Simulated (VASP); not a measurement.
# SiC in VASP: single point with PBE

Aim: the single point of SiC with PBE.

Program: VASP 6.6.1. These are calculated values, not measurements. Logs are shortened: lines on timing, memory, paths and dates and some standing lists are left out, and cuts for length are marked.

## (1) The cell of the first run

The cell holds a slab with vacuum, 26 atoms: a = 3.097 Å, b = 4.380 Å, c = 32.582 Å, α = 90.00°, β = 90.00°, γ = 90.00°.

## (2) Single point, PBE

File INCAR:

```
ALGO = Normal ; DIPOL = 0.5 0.5 0.500
EDIFF = 1E-6 ; ENCUT = 520
GGA = PE ; GGA_COMPAT = False
IDIPOL = 3 ; ISIF = 2
ISMEAR = 0 ; LASPH = True
LCHARG = False ; LDIPOL = True
LREAL = False ; LWAVE = False
NBANDS = 71 ; NELM = 120
NELMDL = -8 ; PREC = Accurate
SIGMA = 0.03
```

File KPOINTS:

```
k-points
0
Gamma
  5 4 1
```

File POSCAR:

```
SiC
1.0
    3.0969278908      0.0000000000      0.0000000000
    0.0000000000      4.3797173765      0.0000000000
    0.0000000000      0.0000000000     32.5815536833
Si C
13 13
Direct
    0.0000000000      0.0454017178      0.2226203744
    0.5000000000      0.4959836798      0.2607289273
    0.0000000000     -0.0006370203      0.3102692878
    0.5000000000      0.4966299740      0.3573449212
    0.0000000000     -0.0024884245      0.4049803362
    0.5000000000      0.4971918336      0.4524765469
    0.0000000000     -0.0026096054      0.5000001039
    0.5000000000      0.4971919243      0.5475236878
    0.0000000000     -0.0024885105      0.5950198894
    0.5000000000      0.4966298648      0.6426553128
    0.0000000000     -0.0006372375      0.6897309510
    0.5000000000      0.4959833446      0.7392713597
    0.0000000000      0.0454013528      0.7773798728
    0.5000000000      0.2398340638      0.2151954735
    1.0000000000      0.7403361326      0.2619596790
    0.5000000000      0.2493739206      0.3097805918
    0.0000000000      0.7465797975      0.3574452700
    0.5000000000      0.2473240075      0.4049737720
    0.0000000000      0.7471389733      0.4524681763
    0.5000000000      0.2472746928      0.5000001227
    0.0000000000      0.7471389732      0.5475320221
    0.5000000000      0.2473239408      0.5950264538
    0.0000000000      0.7465796050      0.6425549382
    0.5000000000      0.2493737416      0.6902196398
    0.0000000000      0.7403357619      0.7380405741
    0.5000000000      0.2398334959      0.7848047984
```

Potentials or basis: VASP PAW PBE potentials, release 64 (Si, C).

On the command line:

```sh
> cat potpaw_PBE.64/Si/POTCAR potpaw_PBE.64/C/POTCAR > POTCAR
> mpirun -np 1 vasp_std > vasp.out
```

OUTCAR:

```text
EDIFF = 1E-6
   ENCUT = 520
   GGA = PE
   ISIF = 2
   ISMEAR = 0
   LASPH = True
   LREAL = False
   NELM = 120
   NELMDL = -8
   PREC = Accurate

 ion  position               nearest neighbor table
   1  0.000  0.045  0.223-  14 1.78  14 1.78  15 1.85   2 2.80   2 2.80   3 2.86   2 3.12   2 3.12

   2  0.500  0.496  0.261-  14 1.86  15 1.88  15 1.88  16 1.93   1 2.80   1 2.80   1 3.12   1 3.12
                             3 3.12   3 3.12   3 3.14   3 3.14   4 3.15
   3  0.000  0.999  0.310-  17 1.89  16 1.90  16 1.90  15 1.94   1 2.86   4 3.08   4 3.08   5 3.09
                             4 3.10   4 3.10   2 3.12   2 3.12   2 3.14   2 3.14
   4  0.500  0.497  0.357-  16 1.89  17 1.90  17 1.90  18 1.90   3 3.08   3 3.08   5 3.10   5 3.10
                             3 3.10   3 3.10   6 3.10   5 3.10   5 3.10   2 3.15
   5  0.000  0.998  0.405-  18 1.90  18 1.90  19 1.90  17 1.90   3 3.09   6 3.10   6 3.10   7 3.10
                             4 3.10   4 3.10   6 3.10   6 3.10   4 3.10   4 3.10
   6  0.500  0.497  0.452-  18 1.90  20 1.90  19 1.90  19 1.90   5 3.10   5 3.10   7 3.10   7 3.10
                             8 3.10   5 3.10   5 3.10   7 3.10   7 3.10   4 3.10
   7  0.000  0.997  0.500-  20 1.90  20 1.90  21 1.90  19 1.90   5 3.10   9 3.10   6 3.10   6 3.10
                             8 3.10   8 3.10   6 3.10   6 3.10   8 3.10   8 3.10
   8  0.500  0.497  0.548-  22 1.90  20 1.90  21 1.90  21 1.90   9 3.10   9 3.10   7 3.10   7 3.10
                             6 3.10   9 3.10   9 3.10   7 3.10   7 3.10  10 3.10
   9  0.000  0.998  0.595-  22 1.90  22 1.90  21 1.90  23 1.90  11 3.09   8 3.10   8 3.10   7 3.10
                            10 3.10  10 3.10   8 3.10   8 3.10  10 3.10  10 3.10
  10  0.500  0.497  0.643-  24 1.89  23 1.90  23 1.90  22 1.90  11 3.08  11 3.08   9 3.10   9 3.10
                            11 3.10  11 3.10   8 3.10   9 3.10   9 3.10  12 3.15
  11  0.000  0.999  0.690-  23 1.89  24 1.90  24 1.90  25 1.94  13 2.86  10 3.08  10 3.08   9 3.09
                            10 3.10  10 3.10  12 3.12  12 3.12  12 3.14  12 3.14
  12  0.500  0.496  0.739-  26 1.86  25 1.88  25 1.88  24 1.93  13 2.80  13 2.80  13 3.12  13 3.12
                            11 3.12  11 3.12  11 3.14  11 3.14  10 3.15
  13  0.000  0.045  0.777-  26 1.78  26 1.78  25 1.85  12 2.80  12 2.80  11 2.86  12 3.12  12 3.12

  14  0.500  0.240  0.215-   1 1.78   1 1.78   2 1.86
  15  0.000  0.740  0.262-   1 1.85   2 1.88   2 1.88   3 1.94
  16  0.500  0.249  0.310-   4 1.89   3 1.90   3 1.90   2 1.93
  17  0.000  0.747  0.357-   3 1.89   4 1.90   4 1.90   5 1.90
  18  0.500  0.247  0.405-   6 1.90   5 1.90   5 1.90   4 1.90
  19  0.000  0.747  0.452-   6 1.90   6 1.90   5 1.90   7 1.90
  20  0.500  0.247  0.500-   7 1.90   7 1.90   8 1.90   6 1.90
  21  0.000  0.747  0.548-   8 1.90   8 1.90   9 1.90   7 1.90
  22  0.500  0.247  0.595-   8 1.90   9 1.90   9 1.90  10 1.90
  23  0.000  0.747  0.643-  11 1.89  10 1.90  10 1.90   9 1.90
  24  0.500  0.249  0.690-  10 1.89  11 1.90  11 1.90  12 1.93
  25  0.000  0.740  0.738-  13 1.85  12 1.88  12 1.88  11 1.94
  26  0.500  0.240  0.785-  13 1.78  13 1.78  12 1.86

  LATTYP: Found a simple orthorhombic cell.
 ALAT       =     3.0969278908
 B/A-ratio  =     1.4142135468
 C/A-ratio  =    10.5206045579

  Lattice vectors:

 A1 = (   3.0969278908,   0.0000000000,   0.0000000000)
[... 186 lines left out ...]
   GGA     = PE    functional components
   LHFCALC =     F    Hartree Fock is set to
   AEXX    =    0.0000 exact exchange contribution
   IVDW    =     0    specifies the selected vdW correction
   LEPSILON=     F    determine dielectric tensor
   LRPA    =     F    only Hartree local field effects (RPA)
 non-spin polarized calculation
 Gauss-broadening in eV      SIGMA  =   0.03
  energy-cutoff  :      520.00
  volume of cell :      441.93
 maximum number of plane-waves:     11944
 NGX is ok and might be reduce to    24
   NGX = 11   NGY = 17   NGZ =121

 number of electron     103.9999991 magnetization

 dipolmoment           0.000000      0.000000     -0.000407 electrons x Angstroem

 Free energy of the ion-electron system (eV)
  ---------------------------------------------------
  ext. energy  EPLUGINS =         0.00000000
  ---------------------------------------------------
  free energy    TOTEN  =      -190.81190574 eV

  energy without entropy =     -190.81190574  energy(sigma->0) =     -190.81190574

 E-fermi :   3.2382     XC(G=0):  -7.4757

 val. band max:        3.0578372685   @ k =   0.4000   0.5000   0.0000
 cond. band min:       4.0051875818   @ k =   0.4000   0.0000   0.0000
 fundamental gap:      0.9473503134
 Fermi energy:         3.2381988220

 k-point     1 :       0.0000    0.0000    0.0000
  band No.  band energies     occupation
      1     -12.6507      2.00000
      2     -12.4722      2.00000
      3     -12.1679      2.00000
      4     -11.7255      2.00000
      5     -11.1330      2.00000
      6     -10.4022      2.00000
[... 592 lines left out ...]
     63       8.2192      0.00000
     64       8.4621      0.00000
 [bands above 64 left out]

------------------------ aborting loop because EDIFF is reached ----------------------------------------

 vacuum level on the upper side and lower side of the slab       (xc-potential included)        -0.140        -0.135

  FORCE on cell =-STRESS in cart. coord.  units (eV):
  Direction    XX          YY          ZZ          XY          YZ          ZX
  --------------------------------------------------------------------------------------
  -------------------------------------------------------------------------------------
  Total        1.3229845      1.6175718     -0.0260013      0.0000000      0.0000000      0.0000000
  in kB        4.7964106      5.8644217     -0.0942662      0.0000000      0.0000000      0.0000000
  external PRESSURE =       3.5221887 kB  Pullay stress =       0.0000000 kB

 VOLUME and BASIS-vectors are now :
 -----------------------------------------------------------------------------
  energy-cutoff  :      520.00
  volume of cell :      441.93
      direct lattice vectors                 reciprocal lattice vectors
     3.096927891  0.000000000  0.000000000     0.322900641  0.000000000  0.000000000
     0.000000000  4.379717377  0.000000000     0.000000000  0.228325235  0.000000000
     0.000000000  0.000000000 32.581553683     0.000000000  0.000000000  0.030692213

 POSITION                                       TOTAL-FORCE (eV/Angst)
 -----------------------------------------------------------------------------------
      0.00000      0.19885      7.25332        -0.000000      0.027987     -0.005931
      1.54846      2.17227      8.49495        -0.000000      0.025858      0.019712
      0.00000      4.37693     10.10906        -0.000000     -0.004251      0.004375
      1.54846      2.17510     11.64285        -0.000000     -0.003700     -0.016638
      0.00000      4.36882     13.19489        -0.000000      0.007072     -0.002862
      1.54846      2.17756     14.74239        -0.000000      0.000538     -0.000583
[... 18 lines left out ...]
      0.00000      3.24246     24.04651        -0.000000     -0.023680      0.010318
      1.54846      1.05040     25.57016         0.000000     -0.028158      0.009638
 -----------------------------------------------------------------------------------
    total drift:                                0.000000     -0.000109     -0.044326

  FREE ENERGIE OF THE ION-ELECTRON SYSTEM (eV)
  ---------------------------------------------------
  free  energy   TOTEN  =      -190.8119057406 eV

  energy  without entropy=     -190.8119057406  energy(sigma->0) =     -190.81190574

 vacuum level on the upper side and lower side of the slab         8.502         8.507
```

stdout:

```text
POSCAR found type information on POSCAR SiC
 POSCAR found :  2 types and      26 ions
 scaLAPACK will be used
 -----------------------------------------------------------------------------
|                                                                             |
|                                                                             |
|     You have a (more or less) 'large supercell' and for larger cells it     |
|     might be more efficient to use real-space projection operators.         |
|     Therefore, try LREAL= Auto in the INCAR file.                           |
|     Mind: For very accurate calculation, you might also keep the            |
|     reciprocal projection scheme (i.e. LREAL=.FALSE.).                      |
|                                                                             |
 -----------------------------------------------------------------------------

 LDA part: xc-table for (Slater+PW92), standard interpolation
 POSCAR, INCAR and KPOINTS ok, starting setup
 FFT: planning ... GRIDC
 FFT: planning ... GRID_SOFT
 FFT: planning ... GRID
 WAVECAR not read
 entering main loop
```

It took 17 min on 1 thread of Oxide Virtual Turin-like, shared host; peak memory 0.57 GiB.

What came out:

```
Free energy            : -190.8119 eV
Largest force          : 0.033 eV/Å
Band gap on the k mesh : 0.95 eV (least direct gap 1.45 eV)
```

Forces in eV/Å, atoms in the order of the input:
```
Si   0.000  0.028 -0.006
Si   0.000  0.026  0.020
Si   0.000 -0.004  0.004
Si   0.000 -0.004 -0.017
Si   0.000  0.007 -0.003
Si   0.000  0.001 -0.001
Si   0.000 -0.001  0.000
Si   0.000  0.001  0.001
Si   0.000  0.007  0.003
Si   0.000 -0.004  0.017
Si   0.000 -0.004 -0.004
Si   0.000  0.026 -0.020
Si   0.000  0.028  0.006
C    0.000 -0.028 -0.010
C    0.000 -0.024 -0.010
C    0.000  0.000  0.013
C    0.000  0.001 -0.006
C    0.000 -0.001  0.012
C    0.000 -0.001  0.000
C    0.000 -0.001  0.000
C    0.000 -0.001  0.000
C    0.000 -0.001 -0.012
C    0.000  0.001  0.006
C    0.000  0.000 -0.013
C    0.000 -0.024  0.010
C    0.000 -0.028  0.010
```
